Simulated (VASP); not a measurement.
Wanted: the native input for a VASP 6.6.1 run.

| Item | Value |
| --- | --- |
| Task | single point |
| Functional | PBE |
| Potentials or basis | VASP PAW PBE potentials, release 64 (Hg) |
| Cutoff | 520 eV |
| k mesh | 16 × 16 × 16 |
| Occupations | fermi-dirac, width 0.05 eV |
| Spin | no spin polarisation |
| Dipole correction | no |
| Further INCAR settings | ALGO = Normal; EDIFF = 1e-06; NBANDS = 12 |

The structure of Hg lies in POSCAR:

```
Hg
1.0
   -1.6404530927      1.6404530927      1.6404530927
    1.6404530927     -1.6404530927      1.6404530927
    1.6404530927      1.6404530927     -1.6404530927
Hg
1
Direct
    0.0000000000      0.0000000000      0.0000000000
```

One way to write it, as run:

INCAR

```
SYSTEM = Hg
ALGO = Normal
EDIFF = 1E-6
ENCUT = 520
GGA = PE
ISIF = 2
ISMEAR = -1
LASPH = .True.
LCHARG = .False.
LREAL = .False.
LWAVE = .False.
NBANDS = 12
NELM = 80
PREC = Accurate
SIGMA = 0.05
```

KPOINTS

```
k-points
0
Gamma
  16 16 16
  0 0 0
```

Potentials or basis: VASP PAW PBE potentials, release 64 (Hg).

Launch:

```bash
$ cat potpaw_PBE.64/Hg/POTCAR > POTCAR
$ mpirun -np 1 vasp_std > vasp.out
```

Results of the run:

```json
{
  "Pressure": "41.7 GPa",
  "Band gap on the k mesh": "zero (bands 6 and 7 overlap by 4.26 eV)"
}
```

Caveat: the cell stands under pressure; spin-orbit coupling is left out, which moves the levels of the heavy elements.

It took 16 s on 1 thread of Intel(R) Xeon(R) Platinum 8275CL CPU @ 3.00GHz (Skylake/Cascade Lake), with other jobs on the host, peak memory 0.16 GiB.
